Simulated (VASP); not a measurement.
# Rh in VASP: a series of runs

Rh is run at these levels: PBEsol; tasks: single point, relaxation of cell and atoms.

All numbers are computed with VASP 6.6.1; they aren't measurements. Logs are shortened: lines on timing, memory, paths and dates and some standing lists are left out, and cuts for length are marked.

**1. The cell of the first run**

The typed cell holds 1 atom: a = 2.499 Å, b = 2.499 Å, c = 2.499 Å, α = 89.99°, β = 89.99°, γ = 89.99°.

This isn't the form of Rh at room conditions, which is fcc.

**2. Single point, PBEsol**

INCAR

```
SYSTEM = Rh
  ALGO = Fast
  EDIFF = 1E-6
  ENCUT = 520
  GGA = PS
  ISIF = 2
  ISMEAR = 0
  LASPH = .True.
  LCHARG = .False.
  LREAL = .False.
  LWAVE = .False.
  NBANDS = 14
  NELM = 80
  PREC = Accurate
  SIGMA = 0.1
```

KPOINTS

```
k-points
0
Gamma
  21 21 21
  0 0 0
```

POSCAR

```
Rh
1.0
    1.7668090177      1.0200676620      1.4431542371
   -1.7668090177      1.0200676620      1.4431542371
    0.0000000000     -2.0401353240      1.4431542371
Rh
1
Direct
    0.5000000000      0.5000000000      0.5000000000
```

Potentials or basis: VASP PAW PBE potentials, release 64 (Rh_pv).

Started as:

```
$ cat potpaw_PBE.64/Rh_pv/POTCAR > POTCAR
$ mpirun -np 1 vasp_std > vasp.out
```

OUTCAR:

```text
SYSTEM = Rh
   EDIFF = 1E-6
   ENCUT = 520
   GGA = PS
   ISIF = 2
   ISMEAR = 0
   LASPH = .True.
   LREAL = .False.
   NELM = 80
   PREC = Accurate

 ion  position               nearest neighbor table
   1  0.500  0.500  0.500-

  LATTYP: Found a trigonal (rhomboedric) cell.
 ALAT       =     2.4989690459
 COS(alpha) =     0.0002591068

  Lattice vectors:

 A1 = (   1.7668090177,   1.0200676620,   1.4431542371)
 A2 = (  -1.7668090177,   1.0200676620,   1.4431542371)
 A3 = (   0.0000000000,  -2.0401353240,   1.4431542371)

Analysis of symmetry for initial positions (statically):
=====================================================================
 Subroutine PRICEL returns:
 Original cell was already a primitive cell.

 Routine SETGRP: Setting up the symmetry group for a
 trigonal (rhombohedral) supercell.

 Subroutine GETGRP returns: Found 12 space group operations
 (whereof 12 operations were pure point group operations)
 out of a pool of 12 trial point group operations.

The static configuration has the point symmetry D_3d.

Analysis of symmetry for dynamics (positions and initial velocities):
=====================================================================
 Subroutine PRICEL returns:
 Original cell was already a primitive cell.

 Routine SETGRP: Setting up the symmetry group for a
 trigonal (rhombohedral) supercell.

 Subroutine GETGRP returns: Found 12 space group operations
 (whereof 12 operations were pure point group operations)
 out of a pool of 12 trial point group operations.

The dynamic configuration has the point symmetry D_3d.

 Subroutine INISYM returns: Found 12 space group operations
 (whereof 12 operations are pure point group operations),
 and found     1 'primitive' translations

----------------------------------------------------------------------------------------

                                     Primitive cell

  volume of cell :      15.6057

  direct lattice vectors                    reciprocal lattice vectors
     1.766809018  1.020067662  1.443154237     0.282996065  0.163387854  0.230975543
    -1.766809018  1.020067662  1.443154237    -0.282996065  0.163387854  0.230975543
     0.000000000 -2.040135324  1.443154237     0.000000000 -0.326775709  0.230975543

  length of vectors
     2.498969046  2.498969046  2.498969046     0.400165048  0.400165048  0.400165048

  position of ions in fractional coordinates (direct lattice)
     0.500000000  0.500000000  0.500000000

  ion indices of the primitive-cell ions
   primitive index   ion index
                 1           1

----------------------------------------------------------------------------------------

 KPOINTS: k-points

Automatic generation of k-mesh.
 Grid dimensions read from file:
 generate k-points for:   21   21   21

 Generating k-lattice:

  Cartesian coordinates                     Fractional coordinates (reciprocal lattice)
     0.013476003  0.007780374  0.010998835     0.047619048  0.000000000  0.000000000
    -0.013476003  0.007780374  0.010998835     0.000000000  0.047619048  0.000000000
     0.000000000 -0.015560748  0.010998835     0.000000000  0.000000000  0.047619048

  Length of vectors
     0.019055478  0.019055478  0.019055478

  Shift w.r.t. Gamma in fractional coordinates (k-lattice)
     0.000000000  0.000000000  0.000000000

 Subroutine IBZKPT returns following result:
 ===========================================

 Found    891 irreducible k-points:

 Following reciprocal coordinates:
            Coordinates               Weight
  0.000000  0.000000  0.000000      1.000000
  0.047619  0.000000  0.000000      6.000000
  0.095238 -0.000000  0.000000      6.000000
  0.142857 -0.000000  0.000000      6.000000
  0.190476 -0.000000  0.000000      6.000000
  0.238095  0.000000  0.000000      6.000000
[... 16 lines left out ...]
 -0.428571  0.047619  0.000000     12.000000
 -0.380952  0.047619  0.000000     12.000000
 [... further k-points ...]
   k-points           NKPTS =    891   k-points in BZ     NKDIM =    891   number of bands    NBANDS=     14
   number of dos      NEDOS =    301   number of ions     NIONS =      1
   total plane-waves  NPLWV =   8000
   dimension x,y,z NGX =    20 NGY =   20 NGZ =   20
   dimension x,y,z NGXF=    40 NGYF=   40 NGZF=   40
   ions per type =               1
   NGX,Y,Z   is equivalent  to a cutoff of  13.31, 13.31, 13.31 a.u.
   NGXF,Y,Z  is equivalent  to a cutoff of  26.61, 26.61, 26.61 a.u.
 SYSTEM =  Rh
   PREC   = accura    normal or accurate (medium, high low for compatibility)
   ISTART =      0    job   : 0-new  1-cont  2-samecut
   ICHARG =      2    charge: 1-file 2-atom 10-const
   ISPIN  =      1    spin polarized calculation?
   LNONCOLLINEAR =      F non collinear calculations
   LSORBIT =      F    spin-orbit coupling
   LASPH  =      T    aspherical Exc in radial PAW
   ENCUT  =  520.0 eV  38.22 Ry    6.18 a.u.   4.65  4.65  4.65*2*pi/ulx,y,z
   NELM   =     80;   NELMIN=  2; NELMDL= -5     # of ELM steps
   EDIFF  = 0.1E-05   stopping-criterion for ELM
   LREAL  =      F    real-space projection
   EDIFFG = 0.1E-04   stopping-criterion for IOM
   NSW    =      0    number of steps for IOM
   IBRION =     -1    ionic relax: 0-MD 1-quasi-New 2-CG
   NFREE  =      0    steps in history (QN), initial steepest desc. (CG)
   ISIF   =      2    stress and relaxation
   ISYM   =      2    0-nonsym 1-usesym 2-fastsym
   POTIM  = 0.5000    time-step for ionic-motion
   TEBEG  =    0.0;   TEEND  =   0.0 temperature during run
   PSTRESS=    0.0 pullay stress
   NELECT =      15.0000    total number of electrons
   NUPDOWN=      -1.0000    fix difference up-down
   EMIN   =  10.00;   EMAX   =-10.00  energy-range for DOS
   EFERMI =   0.00;   METHOD = LEGACY
   ISMEAR =     0;   SIGMA  =   0.10  broadening in eV -4-tet -1-fermi 0-gaus
   EFERMI_NEDOS =   21; number of points for ismear=-14 and -15
   IALGO  =     68    algorithm
   IMIX   =      4    mixing-type and parameters
     AMIX     =   0.40;   BMIX     =  1.00
     AMIX_MAG =   1.60;   BMIX_MAG =  1.00
  volume/ion in A,a.u.               =      15.61       105.31
  Fermi-wavevector in a.u.,A,eV,Ry     =   1.615639  3.053115 35.515153  2.610290
  Thomas-Fermi vector in A             =   2.710354
   LORBIT       =      0    0 simple, 1 ext, 2 COOP (PROOUT), +10 PAW based schemes
   GGA     = PS    functional components
   LHFCALC =     F    Hartree Fock is set to
   AEXX    =    0.0000 exact exchange contribution
   IVDW    =     0    specifies the selected vdW correction
   LEPSILON=     F    determine dielectric tensor
   LRPA    =     F    only Hartree local field effects (RPA)
 non-spin polarized calculation
 RMM-DIIS sequential band-by-band and
 Gauss-broadening in eV      SIGMA  =   0.10
  energy-cutoff  :      520.00
  volume of cell :       15.61
 maximum number of plane-waves:       443
   NGX =  9   NGY =  9   NGZ =  9

 number of electron      14.9999993 magnetization

 Free energy of the ion-electron system (eV)
  ---------------------------------------------------
  ext. energy  EPLUGINS =         0.00000000
  ---------------------------------------------------
  free energy    TOTEN  =        -7.25373168 eV

  energy without entropy =       -7.24511612  energy(sigma->0) =       -7.24942390

 E-fermi :   9.7188     XC(G=0): -13.2697

 val. band max:        9.7175281465   @ k =   0.3810   0.0952   0.0476
 cond. band min:       9.7195523099   @ k =  -0.1905   0.2381   0.1905
 fundamental gap:      0.0020241634
 Fermi energy:         9.7187771361

 k-point     1 :       0.0000    0.0000    0.0000
  band No.  band energies     occupation
      1     -36.2993      2.00000
      2     -36.2993      2.00000
      3     -36.2993      2.00000
      4       2.6193      2.00000
      5       4.3031      2.00000
      6       4.3031      2.00000
      7      10.5516      0.00000
      8      10.5516      0.00000
      9      10.5521      0.00000
     10      26.7682      0.00000
     11      26.7730      0.00000
     12      26.7730      0.00000
     13      30.6532      0.00000
     14      34.4227      0.00000

 k-point     2 :       0.0476    0.0000    0.0000
  band No.  band energies     occupation
      1     -36.3180      2.00000
      2     -36.2978      2.00000
      3     -36.2977      2.00000
      4       2.6878      2.00000
      5       4.3168      2.00000
      6       4.3664      2.00000
      7      10.4902      0.00000
      8      10.4905      0.00000
      9      10.5565      0.00000
     10      26.2859      0.00000
     11      26.8911      0.00000
     12      26.8944      0.00000
     13      30.6578      0.00000
     14      33.9713      0.00000

 k-point     3 :       0.0952   -0.0000    0.0000
  band No.  band energies     occupation
      1     -36.3722      2.00000
      2     -36.2932      2.00000
      3     -36.2932      2.00000
      4       2.8822      2.00000
      5       4.3571      2.00000
      6       4.5616      2.00000
      7      10.3154      0.00000
      8      10.3158      0.00000
      9      10.5703      0.00000
     10      25.1331      0.00000
     11      27.2439      0.00000
     12      27.2474      0.00000
     13      30.6624      0.00000
     14      33.1225      0.00000
[... 324 lines left out ...]
 k-point    23 :      -0.4286    0.0476    0.0000
  band No.  band energies     occupation
      1     -37.0674      2.00000
      2     -36.2502      2.00000
      3     -36.2307      2.00000
      4       4.9694      2.00000
      5       5.1095      2.00000
      6       7.9726      2.00000
      7       8.3921      2.00000
      8       9.5059      1.99739
      9      10.7047      0.00000
     10      16.6835      0.00000
     11      27.4978      0.00000
     12      31.1929      0.00000
     13      32.7853      0.00000
     14      32.9732      0.00000

 k-point    24 :      -0.3810    0.0476    0.0000
  band No.  band energies     occupation
      1     -37.0017      2.00000
      2     -36.2562      2.00000
      3     -36.2367      2.00000
      4       4.8597      2.00000
      5       4.9504      2.00000
      6       7.9436      2.00000
      7       8.5550      2.00000
      8       9.0241      2.00000
      9      10.6856      0.00000
     10      17.4571      0.00000
     11      27.8557      0.00000
     12      31.0269      0.00000
     13      32.1967      0.00000
     14      32.9504      0.00000

 [... further k-points ...]

------------------------ aborting loop because EDIFF is reached ----------------------------------------

  FORCE on cell =-STRESS in cart. coord.  units (eV):
  Direction    XX          YY          ZZ          XY          YZ          ZX
  --------------------------------------------------------------------------------------
  -------------------------------------------------------------------------------------
  Total       -0.0036498     -0.0036498     -0.0048476      0.0000000      0.0000000     -0.0000000
  in kB       -0.3747145     -0.3747145     -0.4976890      0.0000000      0.0000000     -0.0000000
  external PRESSURE =      -0.4157060 kB  Pullay stress =       0.0000000 kB

 VOLUME and BASIS-vectors are now :
 -----------------------------------------------------------------------------
  energy-cutoff  :      520.00
  volume of cell :       15.61
      direct lattice vectors                 reciprocal lattice vectors
     1.766809018  1.020067662  1.443154237     0.282996065  0.163387854  0.230975543
    -1.766809018  1.020067662  1.443154237    -0.282996065  0.163387854  0.230975543
     0.000000000 -2.040135324  1.443154237     0.000000000 -0.326775709  0.230975543

 POSITION                                       TOTAL-FORCE (eV/Angst)
 -----------------------------------------------------------------------------------
      0.00000      0.00000      2.16473         0.000000     -0.000000     -0.000000
 -----------------------------------------------------------------------------------
    total drift:                               -0.000000      0.000000      0.000000

  FREE ENERGIE OF THE ION-ELECTRON SYSTEM (eV)
  ---------------------------------------------------
  free  energy   TOTEN  =        -7.2537316807 eV

  energy  without entropy=       -7.2451161217  energy(sigma->0) =       -7.24942390
```

Run time: 65 s. Hardware: 1 thread of AMD EPYC 9R45 (Zen 5), shared host; peak memory 0.24 GiB.

Results:

```yaml
Free_energy: -7.2537 eV
Pressure: 0.0 GPa
Band_gap_on_the_k_mesh: zero (an odd number of electrons rules out a gap without spin polarisation)
```

Levels at points of the mesh, in eV from the Fermi level:
```tsv
k point	band 5	band 6	band 7	band 8	band 9	band 10	band 11	band 12
(0.00, 0.00, 0.00)	-5.42	-5.42	0.83	0.83	0.83	17.05	17.05	17.05
```

Caveat: the PAW data sets were made with another functional, which shifts forces and pressure a little.

(Part 1 of 2 ends here.)

The gap in the log of VASP goes by the Fermi energy; the results here count the filled bands.